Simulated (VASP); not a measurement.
# Cl (Fd-3m) in VASP: notebook, part 2 of 2

VASP 6.6.1.

### 3 Electric field gradients, PBE (32.19 Å³/atom)

INCAR reads:

```
  PREC = Accurate
  ENCUT = 520
  EDIFF = 1E-8
  ISMEAR = -1
  SIGMA = 0.08
  LREAL = False
  LASPH = True
  NELM = 100
  ALGO = Normal
  ISIF = 2
  LWAVE = False
  LCHARG = False
  GGA = PE
  LEFG = True
  NBANDS = 14
```

KPOINTS reads:

```
regular mesh
0
Gamma
  14 14 14
```

POSCAR reads:

```
Cl
1.0
    0.0000000000      3.1809943143      3.1809943143
    3.1809943143      0.0000000000      3.1809943143
    3.1809943143      3.1809943143      0.0000000000
Cl
2
Direct
    0.0000000000      0.0000000000      0.0000000000
    0.2500000000      0.2500000000      0.2500000000
```

Potentials or basis: VASP PAW PBE potentials, release 64 (Cl).

Command:

```console
$ cat potpaw_PBE.64/Cl/POTCAR > POTCAR
$ mpirun -np 1 vasp_std > vasp.out
```

OUTCAR:

```text
PREC = Accurate
   ENCUT = 520
   EDIFF = 1E-8
   ISMEAR = -1
   LREAL = False
   LASPH = True
   NELM = 100
   ISIF = 2
   GGA = PE

 ion  position               nearest neighbor table
   1  0.000  0.000  0.000-
   2  0.250  0.250  0.250-

  LATTYP: Found a face centered cubic cell.
 ALAT       =     6.3619886286

  Lattice vectors:

 A1 = (   0.0000000000,   3.1809943143,   3.1809943143)
 A2 = (   3.1809943143,   0.0000000000,   3.1809943143)
 A3 = (   3.1809943143,   3.1809943143,   0.0000000000)
[... 619 lines left out ...]

  FREE ENERGIE OF THE ION-ELECTRON SYSTEM (eV)
  ---------------------------------------------------
  free  energy   TOTEN  =        -2.0212294155 eV

  energy  without entropy=       -1.9222373063  energy(sigma->0) =       -1.97173336

 Electric field gradients (V/A^2)
---------------------------------------------------------------------
 ion       V_xx      V_yy      V_zz      V_xy      V_xz      V_yz
---------------------------------------------------------------------
   1      -0.000    -0.000    -0.000    -0.000    -0.000    -0.000
   2      -0.000    -0.000    -0.000    -0.000    -0.000    -0.000
---------------------------------------------------------------------

 Electric field gradients after diagonalization (V/A^2)
 (convention: |V_zz| > |V_xx| > |V_yy|)
----------------------------------------------------------------------
 ion       V_xx      V_yy      V_zz     asymmetry (V_yy - V_xx)/ V_zz
----------------------------------------------------------------------
   1       0.000     0.000    -0.000       0.000
   2       0.000     0.000    -0.000       0.000
----------------------------------------------------------------------

           NMR quadrupolar parameters

 Cq : quadrupolar parameter    Cq=e*Q*V_zz/h
 eta: asymmetry parameters     (V_yy - V_xx)/ V_zz
 Q  : nuclear electric quadrupole moment in mb (millibarn)
----------------------------------------------------------------------
 ion       Cq(MHz)       eta       Q (mb)
----------------------------------------------------------------------
   1      -0.000       0.000       1.000
   2      -0.000       0.000       1.000
----------------------------------------------------------------------
```

It took 61 s on 1 thread of Intel Xeon Platinum 8259CL at 2.50GHz (Skylake/Cascade Lake), shared host; peak memory 0.22 GiB.

What came out:

* Free energy: -2.0212 eV
* Pressure: 1.0 GPa
* Band gap on the k mesh: zero (bands 7 and 8 overlap by 1.28 eV)
* Largest electric field gradient by atom: under 0.05 V/Å² on every atom

### 4 Electric field gradients, PBE (33.03 Å³/atom)

This run uses another cell than the first one, of 33.03 Å³/atom.

INCAR reads:

```
SYSTEM = Cl
PREC = Accurate ; ENCUT = 520
EDIFF = 1E-8 ; ISMEAR = -1
SIGMA = 0.08 ; LREAL = .False.
LASPH = .True. ; NELM = 100
ALGO = Normal ; ISIF = 2
LWAVE = .False. ; LCHARG = .False.
GGA = PE ; LEFG = .True.
NBANDS = 14
```

KPOINTS reads:

```
Automatic mesh
0
Gamma
  14 14 14
  0 0 0
```

POSCAR reads:

```
Cl
1.0
    0.0000000000      3.2086565229      3.2086565229
    3.2086565229      0.0000000000      3.2086565229
    3.2086565229      3.2086565229      0.0000000000
Cl
2
Direct
    0.0000000000      0.0000000000      0.0000000000
    0.2500000000      0.2500000000      0.2500000000
```

Potentials or basis: VASP PAW PBE potentials, release 64 (Cl).

Command:

```console
$ cat potpaw_PBE.64/Cl/POTCAR > POTCAR
$ mpirun -np 1 vasp_std > vasp.out
```

OUTCAR:

```text
SYSTEM = Cl
   PREC = Accurate
   ENCUT = 520
   EDIFF = 1E-8
   ISMEAR = -1
   LREAL = .False.
   LASPH = .True.
   NELM = 100
   ISIF = 2
   GGA = PE

 ion  position               nearest neighbor table
   1  0.000  0.000  0.000-
   2  0.250  0.250  0.250-

  LATTYP: Found a face centered cubic cell.
 ALAT       =     6.4173130458

  Lattice vectors:

 A1 = (   0.0000000000,   3.2086565229,   3.2086565229)
 A2 = (   3.2086565229,   0.0000000000,   3.2086565229)
 A3 = (   3.2086565229,   3.2086565229,   0.0000000000)

[... 619 lines left out ...]
  FREE ENERGIE OF THE ION-ELECTRON SYSTEM (eV)
  ---------------------------------------------------
  free  energy   TOTEN  =        -2.0289772747 eV

  energy  without entropy=       -1.9260227705  energy(sigma->0) =       -1.97750002

 Electric field gradients (V/A^2)
---------------------------------------------------------------------
 ion       V_xx      V_yy      V_zz      V_xy      V_xz      V_yz
---------------------------------------------------------------------
   1       0.000    -0.000     0.000    -0.000    -0.000    -0.000
   2       0.000    -0.000     0.000    -0.000    -0.000    -0.000
---------------------------------------------------------------------

 Electric field gradients after diagonalization (V/A^2)
 (convention: |V_zz| > |V_xx| > |V_yy|)
----------------------------------------------------------------------
 ion       V_xx      V_yy      V_zz     asymmetry (V_yy - V_xx)/ V_zz
----------------------------------------------------------------------
   1       0.000     0.000    -0.001       0.000
   2       0.000     0.000    -0.001       0.000
----------------------------------------------------------------------

           NMR quadrupolar parameters

 Cq : quadrupolar parameter    Cq=e*Q*V_zz/h
 eta: asymmetry parameters     (V_yy - V_xx)/ V_zz
 Q  : nuclear electric quadrupole moment in mb (millibarn)
----------------------------------------------------------------------
 ion       Cq(MHz)       eta       Q (mb)
----------------------------------------------------------------------
   1      -0.000       0.000       1.000
   2      -0.000       0.000       1.000
----------------------------------------------------------------------
```

It took 67 s on 1 thread of Intel Xeon Platinum 8259CL at 2.50GHz (Skylake/Cascade Lake), shared host; peak memory 0.23 GiB.

Results:

```yaml
Free_energy: -2.0290 eV
Pressure: 0.4 GPa
Band_gap_on_the_k_mesh: zero (bands 7 and 8 overlap by 1.22 eV)
Largest_electric_field_gradient_by_atom: under 0.05 V/Å² on every atom
```

Levels at points of the mesh, in eV from the Fermi level:
```csv
k point,band 4,band 5,band 6,band 7,band 8,band 9,band 10,band 11
"(0.00, 0.00, 0.00)",-2.76,-2.76,-0.87,-0.87,-0.87,6.43,10.56,10.56
"(0.50, 0.00, 0.00)",-3.17,-3.17,-0.31,-0.31,-0.14,8.75,9.41,10.29
"(0.50, 0.50, 0.00)",-3.61,-1.83,-1.83,0.35,0.35,8.26,8.26,12.21
```
